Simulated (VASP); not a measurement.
# NaSnBr3 (Pm-3m) in VASP: notebook, part 2 of 2

VASP 6.6.1. The steps go on from the part before.

## Step 3: Single point, r2SCAN

This run uses another cell than the first one, of 38.98 Å³/atom.

POSCAR reads:

```
NaSnBr3
1.0
    5.7981200091      0.0000000000      0.0000000000
    0.0000000000      5.7981200091      0.0000000000
    0.0000000000      0.0000000000      5.7981200091
Na Sn Br
1 1 3
Direct
    0.0000000000      0.0000000000      0.0000000000
    0.5000000000      0.5000000000      0.5000000000
    0.5000000000      0.5000000000      0.0000000000
    0.5000000000      0.0000000000      0.5000000000
    0.0000000000      0.5000000000      0.5000000000
```

INCAR.step1 reads:

```
ALGO = Normal ; EDIFF = 1E-4
ENCUT = 520 ; GGA = PE
ISMEAR = 0 ; LASPH = True
LCHARG = False ; LREAL = False
LWAVE = True ; NBANDS = 29
NELM = 100 ; PREC = Accurate
SIGMA = 0.01
```

INCAR.step2 reads:

```
ALGO = Normal ; EDIFF = 1E-7
ENCUT = 520 ; ISIF = 2
ISMEAR = 0 ; ISTART = 1
LASPH = True ; LCHARG = False
LMIXTAU = True ; LREAL = False
LWAVE = False ; METAGGA = R2SCAN
NBANDS = 29 ; NELM = 100
PREC = Accurate ; SIGMA = 0.01
```

KPOINTS reads:

```
k-points
0
Gamma
  4 4 4
```

Potentials or basis: VASP PAW PBE potentials, release 64 (Na_pv, Sn_d, Br).

Command:

```bash
cat potpaw_PBE.64/Na_pv/POTCAR potpaw_PBE.64/Sn_d/POTCAR potpaw_PBE.64/Br/POTCAR > POTCAR
cp INCAR.step1 INCAR
mpirun -np 1 vasp_std > vasp.out
cp INCAR.step2 INCAR
mpirun -np 1 vasp_std > vasp.out
```

OUTCAR:

```text
EDIFF = 1E-7
   ENCUT = 520
   ISIF = 2
   ISMEAR = 0
   ISTART = 1
   LASPH = True
   LREAL = False
   METAGGA = R2SCAN
   NELM = 100
   PREC = Accurate

 ion  position               nearest neighbor table
   1  0.000  0.000  0.000-
   2  0.500  0.500  0.500-   3 2.90   4 2.90   5 2.90   3 2.90   4 2.90   5 2.90
   3  0.500  0.500  0.000-   2 2.90   2 2.90
   4  0.500  0.000  0.500-   2 2.90   2 2.90
[... 506 lines left out ...]
  FORCE on cell =-STRESS in cart. coord.  units (eV):
  Direction    XX          YY          ZZ          XY          YZ          ZX
  --------------------------------------------------------------------------------------
  -------------------------------------------------------------------------------------
  Total       -0.0019321     -0.0019321     -0.0019321     -0.0000000     -0.0000000      0.0000000
  in kB       -0.0158809     -0.0158809     -0.0158809     -0.0000000     -0.0000000      0.0000000
  external PRESSURE =      -0.0158809 kB  Pullay stress =       0.0000000 kB

 VOLUME and BASIS-vectors are now :
 -----------------------------------------------------------------------------
  energy-cutoff  :      520.00
  volume of cell :      194.92
      direct lattice vectors                 reciprocal lattice vectors
     5.798120009  0.000000000  0.000000000     0.172469697  0.000000000  0.000000000
     0.000000000  5.798120009  0.000000000     0.000000000  0.172469697  0.000000000
     0.000000000  0.000000000  5.798120009     0.000000000  0.000000000  0.172469697

 POSITION                                       TOTAL-FORCE (eV/Angst)
 -----------------------------------------------------------------------------------
      0.00000      0.00000      0.00000         0.000000      0.000000      0.000000
      2.89906      2.89906      2.89906         0.000000      0.000000      0.000000
      2.89906      2.89906      0.00000         0.000000      0.000000      0.000000
      2.89906      0.00000      2.89906         0.000000      0.000000      0.000000
      0.00000      2.89906      2.89906         0.000000      0.000000      0.000000
 -----------------------------------------------------------------------------------
    total drift:                                0.000000     -0.000000     -0.000000

  FREE ENERGIE OF THE ION-ELECTRON SYSTEM (eV)
  ---------------------------------------------------
  free  energy   TOTEN  =       -73.0971301842 eV

  energy  without entropy=      -73.0971301842  energy(sigma->0) =      -73.09713018
```

OUTCAR.step1:

```text
EDIFF = 1E-4
   ENCUT = 520
   GGA = PE
   ISMEAR = 0
[... 536 lines left out ...]
      2.89906      2.89906      2.89906         0.000000      0.000000      0.000000
      2.89906      2.89906      0.00000         0.000000      0.000000      0.000000
      2.89906      0.00000      2.89906         0.000000      0.000000      0.000000
      0.00000      2.89906      2.89906         0.000000      0.000000      0.000000
 -----------------------------------------------------------------------------------
    total drift:                                0.000000     -0.000000     -0.000000

  FREE ENERGIE OF THE ION-ELECTRON SYSTEM (eV)
  ---------------------------------------------------
  free  energy   TOTEN  =       -14.6830322872 eV

  energy  without entropy=      -14.6830322872  energy(sigma->0) =      -14.68303229
```

OSZICAR.step1:

```text
N       E                     dE             d eps       ncg     rms          rms(c)
DAV:   1     0.381619537391E+03    0.38162E+03   -0.18676E+04   612   0.141E+03
DAV:   2     0.370513488581E+02   -0.34457E+03   -0.33158E+03   668   0.347E+02
DAV:   3    -0.132186407937E+02   -0.50270E+02   -0.49515E+02   690   0.138E+02
DAV:   4    -0.153704094368E+02   -0.21518E+01   -0.21403E+01   702   0.326E+01
DAV:   5    -0.154193729722E+02   -0.48964E-01   -0.48930E-01   709   0.495E+00    0.527E+00
DAV:   6    -0.148028366002E+02    0.61654E+00   -0.80495E-01   780   0.472E+00    0.279E+00
DAV:   7    -0.146956079903E+02    0.10723E+00   -0.34421E-01   703   0.257E+00    0.117E+00
DAV:   8    -0.146834598137E+02    0.12148E-01   -0.43803E-02   630   0.158E+00    0.266E-01
DAV:   9    -0.146829044081E+02    0.55541E-03   -0.28756E-03   740   0.413E-01    0.183E-01
DAV:  10    -0.146830444365E+02   -0.14003E-03   -0.27297E-03   625   0.317E-01    0.390E-02
DAV:  11    -0.146830322872E+02    0.12149E-04   -0.19447E-04   504   0.138E-01
   1 F= -.14683032E+02 E0= -.14683032E+02  d E =-.134141E-20
```

It took 3.1 min on 1 thread of Intel Xeon Platinum 8375C at 2.90GHz (Ice Lake), shared host; peak memory 0.39 GiB.

What came out:

| Quantity | Value |
| --- | --- |
| Free energy | -73.0971 eV |
| Pressure | 0.0 GPa |
| Band gap on the k mesh | 0.60 eV |

Caveat: semilocal functionals underestimate gaps, and a narrow one can read as zero; the PAW data sets were made with another functional, which shifts forces and pressure a little; spin-orbit coupling is left out, which moves the levels of the heavy elements.

## Step 4: Single point, r2SCAN (40.15 Å³/atom)

This run uses another cell than the first one, of 40.15 Å³/atom.

Edit POSCAR of step 3 so:

```diff
@@ -2,5 +2,5 @@
 1.0
-    5.7981200091      0.0000000000      0.0000000000
-    0.0000000000      5.7981200091      0.0000000000
-    0.0000000000      0.0000000000      5.7981200091
+    5.8555308716      0.0000000000      0.0000000000
+    0.0000000000      5.8555308716      0.0000000000
+    0.0000000000      0.0000000000      5.8555308716
 Na Sn Br
```

INCAR.step1 reads:

```
PREC = Accurate ; ENCUT = 520
ISMEAR = 0 ; SIGMA = 0.01
LREAL = F ; LASPH = T
NELM = 100 ; NBANDS = 29
GGA = PE ; ALGO = Normal
EDIFF = 1E-4 ; LWAVE = T
LCHARG = F
```

INCAR.step2 reads:

```
PREC = Accurate ; ENCUT = 520
EDIFF = 1E-7 ; ISMEAR = 0
SIGMA = 0.01 ; LREAL = F
LASPH = T ; NELM = 100
ALGO = Normal ; ISIF = 2
LWAVE = F ; LCHARG = T
METAGGA = R2SCAN ; LMIXTAU = T
LELF = T ; LVHAR = T
NBANDS = 29 ; ISTART = 1
```

KPOINTS reads:

```
regular mesh
0
Gamma
  4 4 4
```

Command:

```bash
cat potpaw_PBE.64/Na_pv/POTCAR potpaw_PBE.64/Sn_d/POTCAR potpaw_PBE.64/Br/POTCAR > POTCAR
cp INCAR.step1 INCAR
mpirun -np 1 vasp_std > vasp.out
cp INCAR.step2 INCAR
mpirun -np 1 vasp_std > vasp.out
```

Wall time 5.4 min (1 thread of Intel Xeon 8481C, shared host); peak memory 0.39 GiB.

Results (log left out):

- Free energy: -73.0867 eV
- Pressure: -0.6 GPa
- Band gap on the k mesh: 0.77 eV

Levels at points of the mesh, in eV from the valence-band top:
```csv
k point,band 17,band 18,band 19,band 20,band 21,band 22,band 23,band 24,band 25,band 26
"(0.00, 0.00, 0.00)",-3.21,-3.21,-3.18,-3.18,-3.18,1.18,4.94,4.94,5.21,5.21
"(0.50, 0.00, 0.00)",-3.45,-3.31,-3.18,-3.18,-2.12,1.67,2.52,3.30,4.68,4.68
"(0.50, 0.50, 0.00)",-3.55,-3.43,-3.43,-2.73,-1.02,1.25,1.25,2.81,4.23,4.45
"(0.50, 0.50, 0.50)",-3.55,-2.72,-2.72,-2.72,0.00,0.77,0.77,0.77,2.02,5.66
```

Caveat: semilocal functionals underestimate gaps, and a narrow one can read as zero; the PAW data sets were made with another functional, which shifts forces and pressure a little; spin-orbit coupling is left out, which moves the levels of the heavy elements. A k mesh can miss the band edges.

## Step 5: Single point, PBE

This run uses another cell than the first one, of 39.89 Å³/atom.

INCAR reads:

```
SYSTEM = NaSnBr3
ALGO = Normal
EDIFF = 1E-6
ENCUT = 520
GGA = PE
ISIF = 2
ISMEAR = 0
LASPH = .True.
LCHARG = .False.
LREAL = .False.
LWAVE = .False.
NBANDS = 29
NELM = 80
PREC = Accurate
SIGMA = 0.01
```

KPOINTS reads:

```
k-points
0
Gamma
  4 4 4
  0 0 0
```

Edit POSCAR of step 4 so:

```diff
@@ -2,5 +2,5 @@
 1.0
-    5.8555308716      0.0000000000      0.0000000000
-    0.0000000000      5.8555308716      0.0000000000
-    0.0000000000      0.0000000000      5.8555308716
+    5.8427173583      0.0000000000      0.0000000000
+    0.0000000000      5.8427173583      0.0000000000
+    0.0000000000      0.0000000000      5.8427173583
 Na Sn Br
```

Command:

```bash
cat potpaw_PBE.64/Na_pv/POTCAR potpaw_PBE.64/Sn_d/POTCAR potpaw_PBE.64/Br/POTCAR > POTCAR
mpirun -np 1 vasp_std > vasp.out
```

Wall time 38 s (1 thread of Intel Xeon 8481C, shared host); peak memory 0.34 GiB.

It converged, with:

```yaml
Free_energy: -14.6908 eV
Pressure: 0.0 GPa
Band_gap_on_the_k_mesh: 0.54 eV
```

Levels at points of the mesh, in eV from the valence-band top:
| k point | band 18 | band 19 | band 20 | band 21 | band 22 | band 23 | band 24 | band 25 |
| --- | --- | --- | --- | --- | --- | --- | --- | --- |
| (0.00, 0.00, 0.00) | -2.97 | -2.93 | -2.93 | -2.93 | 0.69 | 4.65 | 4.65 | 4.87 |
| (0.50, 0.00, 0.00) | -3.07 | -2.93 | -2.93 | -1.99 | 1.45 | 1.95 | 2.95 | 4.39 |
| (0.50, 0.50, 0.00) | -3.19 | -3.19 | -2.48 | -0.96 | 1.04 | 1.04 | 2.15 | 3.95 |
| (0.50, 0.50, 0.50) | -2.48 | -2.48 | -2.48 | 0.00 | 0.54 | 0.54 | 0.54 | 1.44 |

Caveat: semilocal functionals underestimate gaps, and a narrow one can read as zero; spin-orbit coupling is left out, which moves the levels of the heavy elements.

## Step 6: The runs side by side

```csv
level,cell,gap on the mesh (eV),pressure (GPa)
PBE,"a = 5.957 Å, 5 atoms",0.82,-1.0
r2SCAN,"a = 5.798 Å, 5 atoms",0.60,0.0
r2SCAN,"a = 5.856 Å, 5 atoms",0.77,-0.6
PBE,"a = 5.843 Å, 5 atoms",0.54,0.0
```

Alike in all rows: task single point; potentials or basis VASP PAW PBE potentials, release 64 (Na_pv, Sn_d, Br); no spin polarisation; k mesh 4 × 4 × 4; cutoff (eV) 520; smearing gaussian 0.01 eV.

Caveats: spin-orbit coupling is left out, which moves the levels of the heavy elements; semilocal functionals underestimate gaps, and a narrow one can read as zero (at least some runs); the PAW data sets were made with another functional, which shifts forces and pressure a little (at least some runs).

Absolute energies hang on the potentials; compare differences alone.
